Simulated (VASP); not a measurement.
# BaTe (I4/mmm) in VASP: notebook

Aim: see how the results for BaTe move with the level of theory and the settings. Levels: PBE, r2SCAN, HSE06. Tasks: single point.

Program: VASP 6.6.1. These are calculated values, not measurements. Logs are shortened: lines on timing, memory, paths and dates and some standing lists are left out, and cuts for length are marked.

### 1 The cell of the first run

The structure is tetragonal, space group I4/mmm (No. 139). Conventional cell: a = 4.996 Å, b = 4.996 Å, c = 7.349 Å, α = 90.00°, β = 90.00°, γ = 90.00°. Within 4.6 Å of Ba (site symmetry 4/mmm) lie 6 Te at 3.53 to 3.67 Å. Te (site symmetry 4/mmm) has 6 Ba at 3.53 to 3.67 Å within 4.6 Å.

### 2 Single point, PBE (uniaxial x strain +4.0%)

Contents of INCAR:

```
PREC = Accurate
ENCUT = 520
EDIFF = 1E-6
ISMEAR = -1
SIGMA = 0.02
LREAL = False
LASPH = True
NELM = 100
ALGO = Normal
ISIF = 2
LWAVE = False
LCHARG = False
GGA = PE
NBANDS = 15
```

Contents of KPOINTS:

```
Automatic mesh
0
Gamma
  6 6 6
```

Contents of POSCAR:

```
BaTe
1.0
    0.0000000000      3.5323868441      3.5323868441
    3.6743887952      0.0000000000      3.5323868441
    3.6743887952      3.5323868441      0.0000000000
Ba Te
1 1
Direct
    0.0000000000      0.0000000000      0.0000000000
    0.5000000000      0.5000000000      0.5000000000
```

Potentials or basis: VASP PAW PBE potentials, release 64 (Ba_sv, Te).

Started as:

```
cat potpaw_PBE.64/Ba_sv/POTCAR potpaw_PBE.64/Te/POTCAR > POTCAR
mpirun -np 1 vasp_std > vasp.out
```

OUTCAR:

```text
PREC = Accurate
   ENCUT = 520
   EDIFF = 1E-6
   ISMEAR = -1
   LREAL = False
   LASPH = True
   NELM = 100
   ISIF = 2
   GGA = PE

 ion  position               nearest neighbor table
   1  0.000  0.000  0.000-   2 3.53   2 3.53   2 3.53   2 3.53   2 3.67   2 3.67
   2  0.500  0.500  0.500-   1 3.53   1 3.53   1 3.53   1 3.53   1 3.67   1 3.67

  LATTYP: Found a body centered tetragonal cell.
 ALAT       =     4.9955493825
 C/A-ratio  =     1.4710649476

  Lattice vectors:

 A1 = (   3.6743887952,   0.0000000000,   3.5323868441)
 A2 = (   3.6743887952,   0.0000000000,  -3.5323868441)
 A3 = (  -3.6743887952,   3.5323868441,   0.0000000000)

Analysis of symmetry for initial positions (statically):
=====================================================================
 Subroutine PRICEL returns:
 Original cell was already a primitive cell.

 Routine SETGRP: Setting up the symmetry group for a
 body centered tetragonal supercell.

 Subroutine GETGRP returns: Found 16 space group operations
 (whereof 16 operations were pure point group operations)
 out of a pool of 16 trial point group operations.

The static configuration has the point symmetry D_4h.

Analysis of symmetry for dynamics (positions and initial velocities):
=====================================================================
 Subroutine PRICEL returns:
 Original cell was already a primitive cell.

 Routine SETGRP: Setting up the symmetry group for a
 body centered tetragonal supercell.

 Subroutine GETGRP returns: Found 16 space group operations
 (whereof 16 operations were pure point group operations)
 out of a pool of 16 trial point group operations.

The dynamic configuration has the point symmetry D_4h.

 Subroutine INISYM returns: Found 16 space group operations
 (whereof 16 operations are pure point group operations),
 and found     1 'primitive' translations

----------------------------------------------------------------------------------------

                                     Primitive cell

  volume of cell :      91.6963

  direct lattice vectors                    reciprocal lattice vectors
     0.000000000  3.532386844  3.532386844    -0.136077053  0.141547351  0.141547351
     3.674388795  0.000000000  3.532386844     0.136077053 -0.141547351  0.141547351
     3.674388795  3.532386844  0.000000000     0.136077053  0.141547351 -0.141547351

  length of vectors
     4.995549382  5.096949071  5.096949071     0.242050138  0.242050138  0.242050138

  position of ions in fractional coordinates (direct lattice)
     0.000000000  0.000000000  0.000000000
     0.500000000  0.500000000  0.500000000

  ion indices of the primitive-cell ions
   primitive index   ion index
                 1           1
                 2           2

----------------------------------------------------------------------------------------

 KPOINTS: Automatic mesh

Automatic generation of k-mesh.
 Grid dimensions read from file:
 generate k-points for:    6    6    6

 Generating k-lattice:

  Cartesian coordinates                     Fractional coordinates (reciprocal lattice)
    -0.022679509  0.023591225  0.023591225     0.166666667  0.000000000  0.000000000
     0.022679509 -0.023591225  0.023591225     0.000000000  0.166666667 -0.000000000
     0.022679509  0.023591225 -0.023591225     0.000000000 -0.000000000  0.166666667

  Length of vectors
     0.040341690  0.040341690  0.040341690

  Shift w.r.t. Gamma in fractional coordinates (k-lattice)
     0.000000000  0.000000000  0.000000000

 Subroutine IBZKPT returns following result:
 ===========================================

 Found     30 irreducible k-points:

 Following reciprocal coordinates:
            Coordinates               Weight
  0.000000  0.000000  0.000000      1.000000
  0.166667  0.000000  0.000000      8.000000
  0.333333 -0.000000 -0.000000      8.000000
  0.500000  0.000000  0.000000      4.000000
  0.166667  0.166667  0.000000      4.000000
  0.333333  0.166667 -0.000000     16.000000
[... 16 lines left out ...]
 -0.333333  0.500000  0.166667      4.000000
  0.333333 -0.333333  0.166667      8.000000
 [... further k-points ...]
   k-points           NKPTS =     30   k-points in BZ     NKDIM =     30   number of bands    NBANDS=     15
   number of dos      NEDOS =    301   number of ions     NIONS =      2
   total plane-waves  NPLWV =  64000
   dimension x,y,z NGX =    40 NGY =   40 NGZ =   40
   dimension x,y,z NGXF=    80 NGYF=   80 NGZF=   80
   ions per type =               1   1
   NGX,Y,Z   is equivalent  to a cutoff of  13.31, 13.05, 13.05 a.u.
   NGXF,Y,Z  is equivalent  to a cutoff of  26.62, 26.09, 26.09 a.u.
 SYSTEM =  unknown system
   PREC   = accura    normal or accurate (medium, high low for compatibility)
   ISTART =      0    job   : 0-new  1-cont  2-samecut
   ICHARG =      2    charge: 1-file 2-atom 10-const
   ISPIN  =      1    spin polarized calculation?
   LNONCOLLINEAR =      F non collinear calculations
   LSORBIT =      F    spin-orbit coupling
   LASPH  =      T    aspherical Exc in radial PAW
   ENCUT  =  520.0 eV  38.22 Ry    6.18 a.u.   9.29  9.48  9.48*2*pi/ulx,y,z
   NELM   =    100;   NELMIN=  2; NELMDL= -5     # of ELM steps
   EDIFF  = 0.1E-05   stopping-criterion for ELM
   LREAL  =      F    real-space projection
[... 7 lines left out ...]
   TEBEG  =    0.0;   TEEND  =   0.0 temperature during run
   PSTRESS=    0.0 pullay stress
   NELECT =      16.0000    total number of electrons
   NUPDOWN=      -1.0000    fix difference up-down
   EMIN   =  10.00;   EMAX   =-10.00  energy-range for DOS
   EFERMI =   0.00;   METHOD = LEGACY
   ISMEAR =    -1;   SIGMA  =   0.02  broadening in eV -4-tet -1-fermi 0-gaus
   EFERMI_NEDOS =   21; number of points for ismear=-14 and -15
   IALGO  =     38    algorithm
   IMIX   =      4    mixing-type and parameters
     AMIX     =   0.40;   BMIX     =  1.00
     AMIX_MAG =   1.60;   BMIX_MAG =  1.00
  volume/ion in A,a.u.               =      45.85       309.40
  Fermi-wavevector in a.u.,A,eV,Ry     =   0.914810  1.728740 11.386410  0.836878
  Thomas-Fermi vector in A             =   2.039480
   LORBIT       =      0    0 simple, 1 ext, 2 COOP (PROOUT), +10 PAW based schemes
   GGA     = PE    functional components
   LHFCALC =     F    Hartree Fock is set to
   AEXX    =    0.0000 exact exchange contribution
   IVDW    =     0    specifies the selected vdW correction
   LEPSILON=     F    determine dielectric tensor
   LRPA    =     F    only Hartree local field effects (RPA)
 non-spin polarized calculation
  energy-cutoff  :      520.00
  volume of cell :       91.70
 maximum number of plane-waves:      2493
 NGX is ok and might be reduce to    40

 number of electron      16.0000000 magnetization

 Free energy of the ion-electron system (eV)
  ---------------------------------------------------
  ext. energy  EPLUGINS =         0.00000000
  ---------------------------------------------------
  free energy    TOTEN  =        -8.60882162 eV

  energy without entropy =       -8.60882162  energy(sigma->0) =       -8.60882162

 E-fermi :   2.3675     XC(G=0):  -7.9782

 val. band max:        1.8961125644   @ k =   0.0000   0.0000   0.0000
 cond. band min:       3.5245034857   @ k =   0.0000   0.5000   0.5000
 fundamental gap:      1.6283909213
 Fermi energy:         2.3674983703

 k-point     1 :       0.0000    0.0000    0.0000
  band No.  band energies     occupation
      1     -25.3265      2.00000
      2     -10.4679      2.00000
      3     -10.4606      2.00000
      4     -10.4606      2.00000
      5      -7.5314      2.00000
      6       1.8269      2.00000
      7       1.8961      2.00000
      8       1.8961      2.00000
      9       4.4743      0.00000
     10       4.6788      0.00000
     11       4.9079      0.00000
     12       4.9079      0.00000
     13       5.3716      0.00000
     14       5.4524      0.00000
     15       8.8498      0.00000

 k-point     2 :       0.1667    0.0000    0.0000
  band No.  band energies     occupation
      1     -25.3243      2.00000
      2     -10.5469      2.00000
      3     -10.4703      2.00000
      4     -10.4612      2.00000
      5      -7.3841      2.00000
      6       1.1289      2.00000
      7       1.5288      2.00000
      8       1.5537      2.00000
      9       4.8057      0.00000
     10       5.0885      0.00000
     11       5.2003      0.00000
     12       5.5089      0.00000
     13       6.0802      0.00000
     14       6.1612      0.00000
     15       9.5922      0.00000

 k-point     3 :       0.3333   -0.0000   -0.0000
  band No.  band energies     occupation
      1     -25.3197      2.00000
      2     -10.6982      2.00000
      3     -10.4792      2.00000
      4     -10.4622      2.00000
      5      -7.0977      2.00000
      6       0.1813      2.00000
      7       1.0552      2.00000
      8       1.0609      2.00000
      9       5.2344      0.00000
     10       5.9165      0.00000
     11       5.9503      0.00000
     12       6.8425      0.00000
     13       7.4919      0.00000
     14       7.7039      0.00000
     15       9.5208      0.00000

 k-point     4 :       0.5000    0.0000    0.0000
  band No.  band energies     occupation
      1     -25.3175      2.00000
      2     -10.7671      2.00000
      3     -10.4835      2.00000
      4     -10.4628      2.00000
      5      -6.9560      2.00000
      6      -0.1914      2.00000
      7       0.8563      2.00000
      8       0.8745      2.00000
      9       5.9617      0.00000
     10       6.4649      0.00000
     11       6.5760      0.00000
     12       6.6639      0.00000
     13       8.5392      0.00000
     14       8.6142      0.00000
     15       8.7962      0.00000
[... 307 lines left out ...]
 k-point    22 :       0.3333    0.5000    0.1667
  band No.  band energies     occupation
      1     -25.3163      2.00000
      2     -10.6501      2.00000
      3     -10.5372      2.00000
      4     -10.4972      2.00000
      5      -7.1716      2.00000
      6       0.3552      2.00000
      7       1.0497      2.00000
      8       1.2421      2.00000
      9       4.6005      0.00000
     10       6.1726      0.00000
     11       6.5219      0.00000
     12       6.8397      0.00000
     13       7.0920      0.00000
     14       8.5118      0.00000
     15       9.0779      0.00000

 k-point    23 :      -0.3333    0.5000    0.1667
  band No.  band energies     occupation
      1     -25.3143      2.00000
      2     -10.5943      2.00000
      3     -10.5708      2.00000
      4     -10.5485      2.00000
      5      -7.2152      2.00000
      6       0.8354      2.00000
      7       0.8874      2.00000
      8       1.0911      2.00000
      9       4.5206      0.00000
     10       6.2598      0.00000
     11       6.4018      0.00000
     12       6.9061      0.00000
     13       7.2861      0.00000
     14       8.2276      0.00000
     15       9.6038      0.00000

 k-point    24 :       0.3333   -0.3333    0.1667
  band No.  band energies     occupation
      1     -25.3147      2.00000
      2     -10.6520      2.00000
      3     -10.5505      2.00000
      4     -10.5122      2.00000
      5      -7.1670      2.00000
      6       0.4640      2.00000
      7       0.9757      2.00000
      8       1.0386      2.00000
      9       5.2979      0.00000
     10       5.4147      0.00000
     11       7.0848      0.00000
     12       7.0921      0.00000
     13       7.2725      0.00000
     14       8.7353      0.00000
     15       9.0164      0.00000

 [... further k-points ...]
[... 5 lines left out ...]
  --------------------------------------------------------------------------------------
  -------------------------------------------------------------------------------------
  Total       -1.0668012     -0.0353012     -0.0353012      0.0000000      0.0000000      0.0000000
  in kB      -18.6398523     -0.6168061     -0.6168061      0.0000000      0.0000000      0.0000000
  external PRESSURE =      -6.6244882 kB  Pullay stress =       0.0000000 kB

 VOLUME and BASIS-vectors are now :
 -----------------------------------------------------------------------------
  energy-cutoff  :      520.00
  volume of cell :       91.70
      direct lattice vectors                 reciprocal lattice vectors
     0.000000000  3.532386844  3.532386844    -0.136077053  0.141547351  0.141547351
     3.674388795  0.000000000  3.532386844     0.136077053 -0.141547351  0.141547351
     3.674388795  3.532386844  0.000000000     0.136077053  0.141547351 -0.141547351

 POSITION                                       TOTAL-FORCE (eV/Angst)
 -----------------------------------------------------------------------------------
      0.00000      0.00000      0.00000         0.000000      0.000000      0.000000
      3.67439      3.53239      3.53239         0.000000      0.000000      0.000000
 -----------------------------------------------------------------------------------
    total drift:                                0.000000     -0.000000     -0.000000

  FREE ENERGIE OF THE ION-ELECTRON SYSTEM (eV)
  ---------------------------------------------------
  free  energy   TOTEN  =        -8.6088216209 eV

  energy  without entropy=       -8.6088216209  energy(sigma->0) =       -8.60882162
```

It took 92 s on 1 thread of Intel Xeon 8259CL, shared host; peak memory 0.25 GiB.

Results:

- Free energy: -8.6088 eV
- Pressure: -0.7 GPa
- Band gap on the k mesh: 1.63 eV (least direct gap 1.97 eV)

Caveat: the cell differs from its parent crystal (uniaxial x strain +4.0%); spin-orbit coupling is left out, which moves the levels of the heavy elements. A k mesh can miss the band edges.

### 3 Single point, r2SCAN (uniaxial x strain +4.0%)

POSCAR is that of step 2.

Contents of INCAR.step1:

```
PREC     = Accurate       # precision mode
ENCUT    = 520            # plane-wave cutoff, eV
ISMEAR   = 0              # smearing method
SIGMA    = 0.01           # smearing width, eV
LREAL    = False          # projectors in reciprocal space
LASPH    = True           # aspherical terms in the spheres
NELM     = 80             # most SCF steps
NBANDS   = 15             # bands
GGA      = PE             # functional
ALGO     = Normal         # electronic algorithm
EDIFF    = 1E-4           # SCF threshold, eV
LWAVE    = True           # write WAVECAR
LCHARG   = False          # write CHGCAR
```

Contents of INCAR.step2:

```
PREC     = Accurate       # precision mode
ENCUT    = 520            # plane-wave cutoff, eV
EDIFF    = 1E-6           # SCF threshold, eV
ISMEAR   = 0              # smearing method
SIGMA    = 0.01           # smearing width, eV
LREAL    = False          # projectors in reciprocal space
LASPH    = True           # aspherical terms in the spheres
NELM     = 80             # most SCF steps
ALGO     = Normal         # electronic algorithm
ISIF     = 2              # what is computed and relaxed
LWAVE    = False          # write WAVECAR
LCHARG   = False          # write CHGCAR
METAGGA  = R2SCAN         # meta-GGA
LMIXTAU  = True         
NBANDS   = 15             # bands
ISTART   = 1
```

Contents of KPOINTS:

```
regular mesh
0
Gamma
  6 6 6
```

Potentials or basis: VASP PAW PBE potentials, release 64 (Ba_sv, Te).

Started as:

```
cat potpaw_PBE.64/Ba_sv/POTCAR potpaw_PBE.64/Te/POTCAR > POTCAR
cp INCAR.step1 INCAR
mpirun -np 1 vasp_std > vasp.out
cp INCAR.step2 INCAR
mpirun -np 1 vasp_std > vasp.out
```

Run time: 6.8 min. Hardware: 1 thread of Intel Xeon 8259CL, shared host; peak memory 0.28 GiB.

Results (log left out):

```yaml
Free_energy: -56.0065 eV
Pressure: -0.7 GPa
Band_gap_on_the_k_mesh: 1.98 eV (least direct gap 2.34 eV)
```

Stress tensor (GPa, compression positive):
```
-2.07  0.00  0.00
 0.00 -0.07  0.00
 0.00  0.00 -0.07
```

Levels at points of the mesh, in eV from the valence-band top:
```
           k point  band 4  band 5  band 6  band 7  band 8  band 9  band 10  band 11  band 12  band 13
(0.00, 0.00, 0.00)  -12.73   -9.70   -0.07    0.00    0.00    3.20     3.20     3.43     3.43     3.99
(0.50, 0.00, 0.00)  -12.73   -9.09   -2.07   -1.03   -1.01    4.51     5.07     5.19     5.29     7.17
(0.50, 0.50, 0.00)  -12.80   -9.50   -1.10   -0.46   -0.42    1.98     4.74     5.12     5.86     5.94
(0.00, 0.50, 0.50)  -12.78   -9.51   -1.23   -0.35   -0.35    1.99     4.76     5.06     5.84     6.01
```

Caveat: the cell differs from its parent crystal (uniaxial x strain +4.0%); the PAW data sets were made with another functional, which shifts forces and pressure a little; spin-orbit coupling is left out, which moves the levels of the heavy elements. A k mesh can miss the band edges.

### 4 Single point, HSE06 (uniaxial x strain +4.0%)

POSCAR is that of step 3.

Contents of INCAR.step1:

```
  PREC = Accurate
  ENCUT = 520
  EDIFF = 1E-5
  ISMEAR = 0
  SIGMA = 0.01
  LREAL = F
  LASPH = T
  NELM = 100
  ALGO = Normal
  ISIF = 2
  LWAVE = T
  NBANDS = 15
  GGA = PE
```

Contents of INCAR.step2:

```
  PREC = Accurate
  ENCUT = 520
  EDIFF = 1E-6
  ISMEAR = 0
  SIGMA = 0.01
  LREAL = F
  LASPH = T
  NELM = 100
  ALGO = Normal
  ISIF = 2
  LWAVE = F
  LCHARG = T
  GGA = PE
  LHFCALC = T
  HFSCREEN = 0.2079
  PRECFOCK = Normal
  LELF = T
  LVHAR = T
  NBANDS = 15
  ISTART = 1
```

Contents of KPOINTS:

```
regular mesh
0
Gamma
  4 4 4
```

Started as:

```
cat potpaw_PBE.64/Ba_sv/POTCAR potpaw_PBE.64/Te/POTCAR > POTCAR
cp INCAR.step1 INCAR
mpirun -np 1 vasp_std > vasp.out
cp INCAR.step2 INCAR
mpirun -np 1 vasp_std > vasp.out
```

Wall time 40 min (1 thread of Intel Xeon 8259CL, shared host); peak memory 0.36 GiB.

Results (log left out):

```
Free energy            : -9.7740 eV
Pressure               : -1.0 GPa
Band gap on the k mesh : 2.36 eV (least direct gap 2.74 eV)
```

Stress tensor (GPa, compression positive):
```
-2.20  0.00  0.00
 0.00 -0.39  0.00
 0.00  0.00 -0.39
```

Levels at points of the mesh, in eV from the valence-band top:
```tsv
k point	band 5	band 6	band 7	band 8	band 9	band 10	band 11	band 12
(0.00, 0.00, 0.00)	-10.26	-0.06	0.00	0.00	3.31	3.62	3.87	3.87
(0.50, 0.00, 0.00)	-9.58	-2.24	-1.09	-1.06	4.79	5.56	5.72	5.81
(0.50, 0.50, 0.00)	-10.04	-1.20	-0.48	-0.46	2.36	5.06	5.39	6.31
(0.00, 0.50, 0.50)	-10.05	-1.33	-0.38	-0.38	2.36	5.18	5.21	6.22
```

Caveat: the cell differs from its parent crystal (uniaxial x strain +4.0%); the PAW data sets were made with another functional, which shifts forces and pressure a little; spin-orbit coupling is left out, which moves the levels of the heavy elements. A k mesh can miss the band edges.

### 5 Summary

```tsv
level	k mesh	smearing	grid for exact exchange (PRECFOCK)	share of exact exchange	screening parameter	gap on the mesh (eV)	pressure (GPa)
PBE	6 × 6 × 6	fermi-dirac 0.02 eV	-	-	-	1.63	-0.7
r2SCAN	6 × 6 × 6	gaussian 0.01 eV	-	-	-	1.98	-0.7
HSE06	4 × 4 × 4	gaussian 0.01 eV	Normal	0.25	0.2079 1/Å	2.36	-1.0
```

Alike in all rows: task single point; potentials or basis VASP PAW PBE potentials, release 64 (Ba_sv, Te); no spin polarisation; cell as given; cutoff (eV) 520.

Caveats: spin-orbit coupling is left out, which moves the levels of the heavy elements; the PAW data sets were made with another functional, which shifts forces and pressure a little (at least some runs).

Absolute energies hang on the potentials; compare differences alone.
